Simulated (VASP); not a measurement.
# Sr (Im-3m) in VASP: further runs

The runs below take Sr through electric field gradients, with PBE.

Program: VASP 6.6.1. These are calculated values, not measurements. Logs are shortened: lines on timing, memory, paths and dates and some standing lists are left out, and cuts for length are marked.

**1. The cell of the first run**

It takes space group Im-3m (No. 229, cubic). The conventional cell has a = 4.850 Å, b = 4.850 Å, c = 4.850 Å, α = 90.00°, β = 90.00°, γ = 90.00°. Sr (site symmetry m-3m) has 14 Sr at 4.20 to 4.85 Å within 5.5 Å.

This isn't the form of Sr at room conditions, which is fcc.

**2. Electric field gradients, PBE**

The input, INCAR:

```
ALGO = Normal
EDIFF = 1E-8
ENCUT = 520
GGA = PE
ISIF = 2
ISMEAR = -1
LASPH = True
LCHARG = False
LEFG = True
LREAL = False
LWAVE = False
NBANDS = 11
NELM = 80
PREC = Accurate
SIGMA = 0.05
```

The input, KPOINTS:

```
k-points
0
Gamma
  3 3 3
```

The input, POSCAR:

```
Sr
1.0
   -2.4250000000      2.4250000000      2.4250000000
    2.4250000000     -2.4250000000      2.4250000000
    2.4250000000      2.4250000000     -2.4250000000
Sr
1
Direct
    0.0000000000      0.0000000000      0.0000000000
```

Potentials or basis: VASP PAW PBE potentials, release 64 (Sr_sv).

Started as:

```
cat potpaw_PBE.64/Sr_sv/POTCAR > POTCAR
mpirun -np 1 vasp_std > vasp.out
```

OUTCAR:

```text
EDIFF = 1E-8
   ENCUT = 520
   GGA = PE
   ISIF = 2
   ISMEAR = -1
   LASPH = True
   LREAL = False
   NELM = 80
   PREC = Accurate

 ion  position               nearest neighbor table
   1  0.000  0.000  0.000-

  LATTYP: Found a body centered cubic cell.
 ALAT       =     4.8500000000

  Lattice vectors:

 A1 = (  -2.4250000000,   2.4250000000,   2.4250000000)
 A2 = (   2.4250000000,  -2.4250000000,   2.4250000000)
 A3 = (   2.4250000000,   2.4250000000,  -2.4250000000)

Analysis of symmetry for initial positions (statically):
=====================================================================
 Subroutine PRICEL returns:
 Original cell was already a primitive cell.

 Routine SETGRP: Setting up the symmetry group for a
 body centered cubic supercell.

 Subroutine GETGRP returns: Found 48 space group operations
 (whereof 48 operations were pure point group operations)
 out of a pool of 48 trial point group operations.

The static configuration has the point symmetry O_h .

Analysis of symmetry for dynamics (positions and initial velocities):
=====================================================================
 Subroutine PRICEL returns:
 Original cell was already a primitive cell.

 Routine SETGRP: Setting up the symmetry group for a
 body centered cubic supercell.

 Subroutine GETGRP returns: Found 48 space group operations
 (whereof 48 operations were pure point group operations)
 out of a pool of 48 trial point group operations.

The dynamic configuration has the point symmetry O_h .

 Subroutine INISYM returns: Found 48 space group operations
 (whereof 48 operations are pure point group operations),
 and found     1 'primitive' translations

----------------------------------------------------------------------------------------

                                     Primitive cell

  volume of cell :      57.0421

  direct lattice vectors                    reciprocal lattice vectors
    -2.425000000  2.425000000  2.425000000     0.000000000  0.206185567  0.206185567
     2.425000000 -2.425000000  2.425000000     0.206185567  0.000000000  0.206185567
     2.425000000  2.425000000 -2.425000000     0.206185567  0.206185567  0.000000000

  length of vectors
     4.200223208  4.200223208  4.200223208     0.291590425  0.291590425  0.291590425

  position of ions in fractional coordinates (direct lattice)
     0.000000000  0.000000000  0.000000000

  ion indices of the primitive-cell ions
   primitive index   ion index
                 1           1

----------------------------------------------------------------------------------------

 KPOINTS: k-points

Automatic generation of k-mesh.
 Grid dimensions read from file:
 generate k-points for:    3    3    3

 Generating k-lattice:

  Cartesian coordinates                     Fractional coordinates (reciprocal lattice)
     0.000000000  0.068728522  0.068728522     0.333333333  0.000000000  0.000000000
     0.068728522  0.000000000  0.068728522     0.000000000  0.333333333  0.000000000
     0.068728522  0.068728522  0.000000000     0.000000000  0.000000000  0.333333333

  Length of vectors
     0.097196808  0.097196808  0.097196808

  Shift w.r.t. Gamma in fractional coordinates (k-lattice)
     0.000000000  0.000000000  0.000000000

 Subroutine IBZKPT returns following result:
 ===========================================

 Found      4 irreducible k-points:

 Following reciprocal coordinates:
            Coordinates               Weight
  0.000000  0.000000  0.000000      1.000000
  0.333333  0.000000  0.000000     12.000000
  0.333333  0.333333  0.000000      8.000000
 -0.333333  0.333333  0.333333      6.000000
   k-points           NKPTS =      4   k-points in BZ     NKDIM =      4   number of bands    NBANDS=     11
   number of dos      NEDOS =    301   number of ions     NIONS =      1
   total plane-waves  NPLWV =  32768
   dimension x,y,z NGX =    32 NGY =   32 NGZ =   32
   dimension x,y,z NGXF=    64 NGYF=   64 NGZF=   64
   ions per type =               1
   NGX,Y,Z   is equivalent  to a cutoff of  12.67, 12.67, 12.67 a.u.
   NGXF,Y,Z  is equivalent  to a cutoff of  25.33, 25.33, 25.33 a.u.
 SYSTEM =  unknown system
   PREC   = accura    normal or accurate (medium, high low for compatibility)
   ISTART =      0    job   : 0-new  1-cont  2-samecut
   ICHARG =      2    charge: 1-file 2-atom 10-const
   ISPIN  =      1    spin polarized calculation?
   LNONCOLLINEAR =      F non collinear calculations
   LSORBIT =      F    spin-orbit coupling
   LASPH  =      T    aspherical Exc in radial PAW
   ENCUT  =  520.0 eV  38.22 Ry    6.18 a.u.   7.81  7.81  7.81*2*pi/ulx,y,z
   NELM   =     80;   NELMIN=  2; NELMDL= -5     # of ELM steps
   EDIFF  = 0.1E-07   stopping-criterion for ELM
   LREAL  =      F    real-space projection
   EDIFFG = 0.1E-06   stopping-criterion for IOM
   NSW    =      0    number of steps for IOM
   IBRION =     -1    ionic relax: 0-MD 1-quasi-New 2-CG
   NFREE  =      0    steps in history (QN), initial steepest desc. (CG)
   ISIF   =      2    stress and relaxation
   ISYM   =      2    0-nonsym 1-usesym 2-fastsym
   POTIM  = 0.5000    time-step for ionic-motion
   TEBEG  =    0.0;   TEEND  =   0.0 temperature during run
   PSTRESS=    0.0 pullay stress
   NELECT =      10.0000    total number of electrons
   NUPDOWN=      -1.0000    fix difference up-down
   EMIN   =  10.00;   EMAX   =-10.00  energy-range for DOS
   EFERMI =   0.00;   METHOD = LEGACY
   ISMEAR =    -1;   SIGMA  =   0.05  broadening in eV -4-tet -1-fermi 0-gaus
   EFERMI_NEDOS =   21; number of points for ismear=-14 and -15
   IALGO  =     38    algorithm
   IMIX   =      4    mixing-type and parameters
     AMIX     =   0.40;   BMIX     =  1.00
     AMIX_MAG =   1.60;   BMIX_MAG =  1.00
  volume/ion in A,a.u.               =      57.04       384.94
  Fermi-wavevector in a.u.,A,eV,Ry     =   0.916241  1.731445 11.422060  0.839498
  Thomas-Fermi vector in A             =   2.041074
   LORBIT       =      0    0 simple, 1 ext, 2 COOP (PROOUT), +10 PAW based schemes
   GGA     = PE    functional components
   LHFCALC =     F    Hartree Fock is set to
   AEXX    =    0.0000 exact exchange contribution
   IVDW    =     0    specifies the selected vdW correction
   LEPSILON=     F    determine dielectric tensor
   LRPA    =     F    only Hartree local field effects (RPA)
 non-spin polarized calculation
  energy-cutoff  :      520.00
  volume of cell :       57.04
 maximum number of plane-waves:      1549
   NGX = 15   NGY = 15   NGZ = 15

 number of electron      10.0000000 magnetization

 Free energy of the ion-electron system (eV)
  ---------------------------------------------------
  ext. energy  EPLUGINS =         0.00000000
  ---------------------------------------------------
  free energy    TOTEN  =        -1.45142512 eV

  energy without entropy =       -1.39468457  energy(sigma->0) =       -1.42305485

 E-fermi :   1.6451     XC(G=0):  -7.2370

 val. band max:        0.7344067347   @ k =  -0.3333   0.3333   0.3333
 cond. band min:       1.6782887658   @ k =   0.3333   0.3333   0.0000
 fundamental gap:      0.9438820311
 Fermi energy:         1.6451304339

 k-point     1 :       0.0000    0.0000    0.0000
  band No.  band energies     occupation
      1     -35.2032      2.00000
      2     -17.0982      2.00000
      3     -17.0982      2.00000
      4     -17.0982      2.00000
      5      -2.1185      2.00000
      6       3.7988      0.00000
      7       3.7988      0.00000
      8       3.7988      0.00000
      9       5.0914      0.00000
     10       5.0914      0.00000
     11       9.3990      0.00000

 k-point     2 :       0.3333    0.0000    0.0000
  band No.  band energies     occupation
      1     -35.1936      2.00000
      2     -17.2294      2.00000
      3     -17.1421      2.00000
      4     -17.0980      2.00000
      5      -0.5097      2.00000
      6       2.3629      0.00000
      7       2.9054      0.00000
      8       4.9515      0.00000
      9       5.2788      0.00000
     10       5.4526      0.00000
     11       8.0323      0.00000

 k-point     3 :       0.3333    0.3333    0.0000
  band No.  band energies     occupation
      1     -35.1888      2.00000
      2     -17.2182      2.00000
      3     -17.2182      2.00000
      4     -17.1201      2.00000
      5       1.6783      0.68006
      6       1.6806      0.65919
      7       1.6806      0.65919
      8       5.2672      0.00000
      9       5.2672      0.00000
     10       5.4383      0.00000
     11       7.6112      0.00000

 k-point     4 :      -0.3333    0.3333    0.3333
  band No.  band energies     occupation
      1     -35.1856      2.00000
      2     -17.2129      2.00000
      3     -17.1908      2.00000
      4     -17.1908      2.00000
      5       0.7344      2.00000
      6       1.9884      0.00208
      7       3.8677      0.00000
      8       3.8677      0.00000
      9       4.4341      0.00000
     10       5.4973      0.00000
     11       8.4813      0.00000

------------------------ aborting loop because EDIFF is reached ----------------------------------------

  FORCE on cell =-STRESS in cart. coord.  units (eV):
  Direction    XX          YY          ZZ          XY          YZ          ZX
  --------------------------------------------------------------------------------------
  -------------------------------------------------------------------------------------
  Total       -0.0378181     -0.0378181     -0.0378181      0.0000000      0.0000000      0.0000000
  in kB       -1.0622223     -1.0622223     -1.0622223      0.0000000      0.0000000      0.0000000
  external PRESSURE =      -1.0622223 kB  Pullay stress =       0.0000000 kB

 VOLUME and BASIS-vectors are now :
 -----------------------------------------------------------------------------
  energy-cutoff  :      520.00
  volume of cell :       57.04
      direct lattice vectors                 reciprocal lattice vectors
    -2.425000000  2.425000000  2.425000000     0.000000000  0.206185567  0.206185567
     2.425000000 -2.425000000  2.425000000     0.206185567  0.000000000  0.206185567
     2.425000000  2.425000000 -2.425000000     0.206185567  0.206185567  0.000000000

 POSITION                                       TOTAL-FORCE (eV/Angst)
 -----------------------------------------------------------------------------------
      0.00000      0.00000      0.00000        -0.000000     -0.000000      0.000000
 -----------------------------------------------------------------------------------
    total drift:                               -0.000000      0.000000     -0.000000

  FREE ENERGIE OF THE ION-ELECTRON SYSTEM (eV)
  ---------------------------------------------------
  free  energy   TOTEN  =        -1.4514251240 eV

  energy  without entropy=       -1.3946845703  energy(sigma->0) =       -1.42305485

 Electric field gradients (V/A^2)
---------------------------------------------------------------------
 ion       V_xx      V_yy      V_zz      V_xy      V_xz      V_yz
---------------------------------------------------------------------
   1      -0.000    -0.000     0.000    -0.000    -0.000    -0.000
---------------------------------------------------------------------

 Electric field gradients after diagonalization (V/A^2)
 (convention: |V_zz| > |V_xx| > |V_yy|)
----------------------------------------------------------------------
 ion       V_xx      V_yy      V_zz     asymmetry (V_yy - V_xx)/ V_zz
----------------------------------------------------------------------
   1       0.000     0.000    -0.000       0.000
----------------------------------------------------------------------

           NMR quadrupolar parameters

 Cq : quadrupolar parameter    Cq=e*Q*V_zz/h
 eta: asymmetry parameters     (V_yy - V_xx)/ V_zz
 Q  : nuclear electric quadrupole moment in mb (millibarn)
----------------------------------------------------------------------
 ion       Cq(MHz)       eta       Q (mb)
----------------------------------------------------------------------
   1      -0.000       0.000       1.000
----------------------------------------------------------------------
```

Run time: 4.9 s. Hardware: 1 thread of Intel Xeon Platinum 8259CL at 2.50GHz (Skylake/Cascade Lake), shared host; peak memory 0.17 GiB.

What came out:

- Free energy: -1.4514 eV
- Pressure: -0.1 GPa
- Band gap on the k mesh: zero (filled and empty bands touch)
- Largest electric field gradient by atom: under 0.05 V/Å² on every atom

Caveat: the k points lie up to 0.61 Å⁻¹ apart.

**3. Electric field gradients, PBE**

The input, INCAR:

```
PREC     = Accurate       # precision mode
ENCUT    = 520            # plane-wave cutoff, eV
EDIFF    = 1E-8           # SCF threshold, eV
ISMEAR   = -1             # smearing method
SIGMA    = 0.05           # smearing width, eV
LREAL    = False          # projectors in reciprocal space
LASPH    = True           # aspherical terms in the spheres
NELM     = 60             # most SCF steps
ALGO     = Normal         # electronic algorithm
ISIF     = 2              # what is computed and relaxed
LWAVE    = False          # write WAVECAR
LCHARG   = False          # write CHGCAR
GGA      = PE             # functional
LEFG     = True         
NBANDS   = 11             # bands
```

The input, KPOINTS:

```
Automatic mesh
0
Gamma
  8 8 8
```

POSCAR is that of step 2.

Potentials or basis: VASP PAW PBE potentials, release 64 (Sr_sv).

Started as:

```
cat potpaw_PBE.64/Sr_sv/POTCAR > POTCAR
mpirun -np 1 vasp_std > vasp.out
```

OUTCAR:

```text
PREC = Accurate
   ENCUT = 520
   EDIFF = 1E-8
   ISMEAR = -1
   LREAL = False
   LASPH = True
   NELM = 60
   ISIF = 2
   GGA = PE

 ion  position               nearest neighbor table
   1  0.000  0.000  0.000-

  LATTYP: Found a body centered cubic cell.
 ALAT       =     4.8500000000

  Lattice vectors:

 A1 = (  -2.4250000000,   2.4250000000,   2.4250000000)
 A2 = (   2.4250000000,  -2.4250000000,   2.4250000000)
 A3 = (   2.4250000000,   2.4250000000,  -2.4250000000)

Analysis of symmetry for initial positions (statically):
=====================================================================
 Subroutine PRICEL returns:
 Original cell was already a primitive cell.

 Routine SETGRP: Setting up the symmetry group for a
 body centered cubic supercell.

 Subroutine GETGRP returns: Found 48 space group operations
 (whereof 48 operations were pure point group operations)
 out of a pool of 48 trial point group operations.

The static configuration has the point symmetry O_h .

Analysis of symmetry for dynamics (positions and initial velocities):
=====================================================================
 Subroutine PRICEL returns:
 Original cell was already a primitive cell.

 Routine SETGRP: Setting up the symmetry group for a
 body centered cubic supercell.

 Subroutine GETGRP returns: Found 48 space group operations
 (whereof 48 operations were pure point group operations)
 out of a pool of 48 trial point group operations.

The dynamic configuration has the point symmetry O_h .

 Subroutine INISYM returns: Found 48 space group operations
[... 150 lines left out ...]
  band No.  band energies     occupation
      1     -35.2240      2.00000
      2     -17.1159      2.00000
      3     -17.1159      2.00000
      4     -17.1159      2.00000
      5      -2.1219      2.00000
      6       3.7932      0.00000
      7       3.7932      0.00000
      8       3.7932      0.00000
      9       5.0733      0.00000
     10       5.0733      0.00000
     11       9.4014      0.00000
[... 309 lines left out ...]
 k-point    24 :      -0.3750    0.3750    0.2500
  band No.  band energies     occupation
      1     -35.2079      2.00000
      2     -17.2455      2.00000
      3     -17.1987      2.00000
      4     -17.1810      2.00000
      5       0.5704      2.00000
      6       2.0357      0.00002
      7       3.5405      0.00000
      8       3.6644      0.00000
      9       4.8803      0.00000
     10       5.6426      0.00000
     11       7.8860      0.00000

 [... further k-points ...]
[... 5 lines left out ...]
  --------------------------------------------------------------------------------------
  -------------------------------------------------------------------------------------
  Total       -0.2085881     -0.2085881     -0.2085881      0.0000000      0.0000000      0.0000000
  in kB       -5.8587486     -5.8587486     -5.8587486      0.0000000      0.0000000      0.0000000
  external PRESSURE =      -5.8587486 kB  Pullay stress =       0.0000000 kB

 VOLUME and BASIS-vectors are now :
 -----------------------------------------------------------------------------
  energy-cutoff  :      520.00
  volume of cell :       57.04
      direct lattice vectors                 reciprocal lattice vectors
    -2.425000000  2.425000000  2.425000000     0.000000000  0.206185567  0.206185567
     2.425000000 -2.425000000  2.425000000     0.206185567  0.000000000  0.206185567
     2.425000000  2.425000000 -2.425000000     0.206185567  0.206185567  0.000000000

 POSITION                                       TOTAL-FORCE (eV/Angst)
 -----------------------------------------------------------------------------------
      0.00000      0.00000      0.00000        -0.000000      0.000000      0.000000
 -----------------------------------------------------------------------------------
    total drift:                               -0.000000      0.000000     -0.000000

  FREE ENERGIE OF THE ION-ELECTRON SYSTEM (eV)
  ---------------------------------------------------
  free  energy   TOTEN  =        -1.6322335484 eV

  energy  without entropy=       -1.6233148441  energy(sigma->0) =       -1.62777420

 Electric field gradients (V/A^2)
---------------------------------------------------------------------
 ion       V_xx      V_yy      V_zz      V_xy      V_xz      V_yz
---------------------------------------------------------------------
   1      -0.000    -0.000     0.000    -0.000    -0.000    -0.000
---------------------------------------------------------------------

 Electric field gradients after diagonalization (V/A^2)
 (convention: |V_zz| > |V_xx| > |V_yy|)
----------------------------------------------------------------------
 ion       V_xx      V_yy      V_zz     asymmetry (V_yy - V_xx)/ V_zz
----------------------------------------------------------------------
   1       0.000     0.000    -0.000       0.000
----------------------------------------------------------------------

           NMR quadrupolar parameters

 Cq : quadrupolar parameter    Cq=e*Q*V_zz/h
 eta: asymmetry parameters     (V_yy - V_xx)/ V_zz
 Q  : nuclear electric quadrupole moment in mb (millibarn)
----------------------------------------------------------------------
 ion       Cq(MHz)       eta       Q (mb)
----------------------------------------------------------------------
   1      -0.000       0.000       1.000
----------------------------------------------------------------------
```

stdout:

```text
POSCAR found type information on POSCAR Sr
 POSCAR found :  1 types and       1 ions
 scaLAPACK will be used
 LDA part: xc-table for (Slater+PW92), standard interpolation
 POSCAR, INCAR and KPOINTS ok, starting setup
 FFT: planning ... GRIDC
 FFT: planning ... GRID_SOFT
 FFT: planning ... GRID
 WAVECAR not read
 entering main loop
ion   1
```

Run time: 14 s. Hardware: 1 thread of Intel Xeon Platinum 8259CL at 2.50GHz (Skylake/Cascade Lake), shared host; peak memory 0.17 GiB.

Results:

| Item | Value |
| --- | --- |
| Free energy | -1.6322 eV |
| Pressure | -0.6 GPa |
| Band gap on the k mesh | zero (bands 5 and 6 overlap by 0.42 eV) |
| Largest electric field gradient by atom | under 0.05 V/Å² on every atom |

The gap in the log of VASP goes by the Fermi energy; the results here count the filled bands.